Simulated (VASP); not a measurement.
Here is a VASP 6.6.1 calculation.

Contents of INCAR:

```
PREC = Accurate ; ENCUT = 520
EDIFF = 1E-6 ; ISMEAR = 0
SIGMA = 0.05 ; LREAL = F
LASPH = T ; NELM = 100
ALGO = Normal ; ISIF = 2
LWAVE = F ; LCHARG = F
GGA = PE ; ISYM = 0
NBANDS = 36
```

Contents of KPOINTS:

```
Automatic mesh
0
Gamma
  8 8 3
```

The input POSCAR:

```
ZnS
1.0
    2.7215639849     -2.7215639849      0.0000000000
    2.7215639849      0.0000000000     -2.7215639849
    7.2575039598      4.5359399749      4.5359399749
Zn S
3 3
Direct
    0.1805444444      0.1805444444      0.4583666667
    0.6249888889      0.6249888889      0.1250333333
   -0.2639000000     -0.2639000000      0.7917000000
    0.3749888889      0.3749888889      0.8750333333
    0.8194333333     -0.1805666667      0.5417000000
    0.2638777778      0.2638777778      0.2083666667
```

Potentials or basis: VASP PAW PBE potentials, release 64 (Zn, S).

The run is started by

```bash
$ cat potpaw_PBE.64/Zn/POTCAR potpaw_PBE.64/S/POTCAR > POTCAR
$ mpirun -np 1 vasp_std > vasp.out
```

Question: Predict the band gap on the k mesh.

Answer: 0.84 eV.

Question: Estimate the pressure.

Answer: 0.0 GPa.

Question: Predict the largest force.

Answer: 0.285 eV/Å.

Forces in eV/Å, atoms in the order of the input:
```
Zn   0.165  0.164  0.164
Zn   0.088  0.088  0.088
Zn  -0.050 -0.049 -0.049
S   -0.151 -0.151 -0.151
S   -0.151 -0.151 -0.151
S    0.098  0.098  0.098
```

Caveat: the cell differs from its parent crystal (the part above a cut slid along it).

The PBE single point behind this (6 atoms in its input) took 4.9 min of wall time on one MPI rank of Intel Xeon 6975P-C (Granite Rapids). The host was shared with other jobs, which can slow a run.
